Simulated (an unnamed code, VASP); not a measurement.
## Co in VASP and in the unnamed code

```
CELL_PARAMETERS angstrom
-1.37612 1.37612 1.37612
1.37612 -1.37612 1.37612
1.37612 1.37612 -1.37612
ATOMIC_POSITIONS crystal
Co 0.00000 0.00000 0.00000
```

Alike in both runs: task single point; functional PBE; k mesh 20 × 20 × 20; occupations gaussian, width 0.1 eV; collinear spin.

|  | VASP | unnamed code |
| --- | --- | --- |
| version | VASP 6.6.1 | unnamed code |
| potentials or method | VASP PAW PBE potentials, release 64 (Co_sv) | scalar-relativistic, plane waves, PAW |
| plane-wave cutoff (eV) | 690 | 420 |
| valence electrons in the cell | 17 | 17 |

VASP gave:

```
gap on the k mesh at the Fermi level (eV)                     : none
pressure (GPa)                                                : 13.3
net moment per atom (μB)                                      : 1.70
size of the moment on the site where the two differ most (μB) : 1.75
```

**Question.** Which values does the unnamed code return?

**Answer.** gap on the k mesh at the Fermi level (eV): none; pressure (GPa): 14.6; net moment per atom (μB): 1.70; size of the moment on the site where the two differ most (μB): 1.76.

Site moments also hang on the region over which each program counts them. A gap of «none» marks a metal or a gap that the smearing closes. With one functional, cell and mesh, what is left measures potentials, basis and numerics.

Time and hardware:

|  | VASP | unnamed code |
| --- | --- | --- |
| wall time | not given | 10 s |
| run on | 1 core | 1 thread |
| processor | AMD EPYC 9R45 (Zen 5) | Intel Xeon Platinum 8488C (Sapphire Rapids) |
| launch command | `mpirun -np 1 vasp_std > vasp.out` | `dft run input.yaml --threads 1 --pin off --max-ram 2560MiB --backend cpu --events-out ev --progress --plain --runs-dir out` |

Each run was timed once on a shared host, so it is rough. A time includes anything else that the run computed. The unnamed code was a development build.
